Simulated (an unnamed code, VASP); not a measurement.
## One calculation of CdO, two programs

Contents of INCAR:

```
ALGO = Normal
EDIFF = 1E-6
ENCUT = 700
GGA = PE
GGA_COMPAT = F
ISIF = 2
ISMEAR = 0
LASPH = T
LCHARG = F
LREAL = F
LWAVE = F
NBANDS = 20
NELM = 120
PREC = Accurate
SIGMA = 0.05
```

The input KPOINTS:

```
k-points
0
Gamma
  8 8 8
```

The input POSCAR:

```
CdO
1.0
    0.0000000000      2.3481500455      2.3481500455
    2.3481500455      0.0000000000      2.3481500455
    2.3481500455      2.3481500455      0.0000000000
Cd O
1 1
Direct
    0.0000000000      0.0000000000      0.0000000000
    0.5000000000      0.5000000000      0.5000000000
```

Input for the unnamed code:

```yaml
crystal:
  lattice:
    - [0.0, 2.3481500455, 2.3481500455]
    - [2.3481500455, 0.0, 2.3481500455]
    - [2.3481500455, 2.3481500455, 0.0]
  atoms:
    - { symbol: Cd, position: [0.0, 0.0, 0.0] }
    - { symbol: O, position: [0.5, 0.5, 0.5] }
basis:
  ecutwfc: 420
  ecutrho_ratio: 4
kpoints:
  mp_grid: { grid: [8, 8, 8] }
hamiltonian:
  xc: pbe
scf:
  occupations: { method: gaussian, width: 0.05 }
output:
  forces: true
  stress: true
  eigenvalues: true
```

Alike in both runs: task single point; functional PBE; k mesh 8 × 8 × 8; occupations gaussian, width 0.05 eV; no spin polarisation.

|  | VASP | unnamed code |
| --- | --- | --- |
| version | VASP 6.6.1 | unnamed code |
| potentials or method | VASP PAW PBE potentials, release 64 (Cd_sv_GW, O) | scalar-relativistic, plane waves, PAW |
| plane-wave cutoff (eV) | 700 | 420 |
| valence electrons in the cell | 26 | 26 |

The unnamed code gave:

* gap on the k mesh at the Fermi level (eV): none
* pressure (GPa): 6.4

Estimate VASP's values.

gap on the k mesh at the Fermi level (eV): none; pressure (GPa): 6.2.

A gap of «none» marks a metal or a gap that the smearing closes. The functional is the same, so the differences come from potentials, cutoffs and numerics.

Run times:

|  | unnamed code | VASP |
| --- | --- | --- |
| wall time | 0.57 s | not given |
| run on | 4 threads | 1 core |
| processor | Arm Neoverse N1 | Intel Xeon Platinum 8259CL (Skylake/Cascade Lake) |
| launch command | `dft run input.yaml --threads 4 --pin off --max-ram 8192MiB --backend cpu --events-out ev --progress --plain --runs-dir out` | `mpirun -np 1 vasp_std > vasp.out` |

Each run was timed once on a host shared with other jobs, which can slow it. A run may also have computed things that aren't shown. The unnamed code was a development build. These times show the scale of the cost.
